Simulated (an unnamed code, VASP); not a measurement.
# Mg2CdS3 in VASP and in the unnamed code

INCAR

```
ALGO = Normal
EDIFF = 1E-7
EDIFFG = -0.04
ENCUT = 600
GGA = PE
IBRION = 2
ISIF = 3
ISMEAR = 0
LASPH = T
LCHARG = F
LREAL = F
LWAVE = F
NELM = 80
NSW = 90
PREC = Accurate
SIGMA = 0.1
```

The input KPOINTS:

```
k-points
0
Gamma
  6 6 2
```

The input POSCAR:

```
Mg2CdS3
1.0
    3.9305976400      0.0000000000      0.0000000000
   -1.9652988200      3.4039974100      0.0000000000
    0.0000000000      0.0000000000      9.6279585900
Mg Cd S
2 1 3
Direct
    0.6666666700      0.3333333300      0.8333333300
    0.3333333300      0.6666666700      0.1666666700
    0.0000000000      0.0000000000      0.5000000000
    0.3333333300      0.6666666700      0.6666666700
    0.6666666700      0.3333333300      0.3333333300
    0.0000000000      0.0000000000      0.0000000000
```

Input for the unnamed code:

```yaml
crystal:
  lattice:
    - [3.93059764, 0.0, 0.0]
    - [-1.96529882, 3.40399741, 0.0]
    - [0.0, 0.0, 9.62795859]
  atoms:
    - { symbol: Mg, position: [0.66666667, 0.33333333, 0.83333333] }
    - { symbol: Mg, position: [0.33333333, 0.66666667, 0.16666667] }
    - { symbol: Cd, position: [0.0, 0.0, 0.5] }
    - { symbol: S, position: [0.33333333, 0.66666667, 0.66666667] }
    - { symbol: S, position: [0.66666667, 0.33333333, 0.33333333] }
    - { symbol: S, position: [0.0, 0.0, 0.0] }
basis:
  ecutwfc: 420
kpoints:
  mp_grid: { grid: [6, 6, 2] }
hamiltonian:
  xc: pbe
scf:
  occupations: { method: gaussian, width: 0.1 }
  lower_state_search: "off"
output:
  forces: true
  stress: true
  eigenvalues: true
relax:
  adjacent_minimum: "off"
  f_tol: 0.04
  max_steps: 70
  cell: { stress_tol: 0.4 }
```

Alike in both runs: task relaxation of cell and atoms; functional PBE; k mesh 6 × 6 × 2; occupations gaussian, width 0.1 eV; no spin polarisation.

```csv
,VASP,unnamed code
version,VASP 6.6.1,unnamed code
potentials or method,"VASP PAW PBE potentials, release 64 (Mg, Cd, S)","scalar-relativistic, plane waves, PAW"
plane-wave cutoff (eV),600,420
valence electrons in the cell,34,58
```

The unnamed code gave:

| Item | Value |
| --- | --- |
| gap on the k mesh at the Fermi level, each at its own relaxed structure (eV) | 1.69 |
| relaxed volume (Å³/atom) | 18.92 |
| relaxed length of the cell vector where the two differ most in proportion (Å) | 3.769 |

What did VASP give for the same quantities?

gap on the k mesh at the Fermi level, each at its own relaxed structure (eV): 1.68; relaxed volume (Å³/atom): 18.83; relaxed length of the cell vector where the two differ most in proportion (Å): 3.761.

VASP's potentials hold 34 valence electrons a cell and the unnamed code's 58, so a difference there can come from the potentials and not from the codes.

Cost of the runs:

|  | VASP | unnamed code |
| --- | --- | --- |
| wall time | not given | 42 s |
| run on | 1 core | 1 thread |
| processor | virtual AMD Turin | Intel Xeon at 2.5 GHz (Skylake/Cascade Lake) |
| launch command | `mpirun -np 1 vasp_std > vasp.out` | `dft run input.yaml --threads 1 --pin off --max-ram 2560MiB --backend cpu --events-out ev --progress --plain --runs-dir out` |

Each time is that of a single run on a shared host, so it is rough. The unnamed code's time covers its whole relaxation, of 5 steps. The unnamed code was a development build.
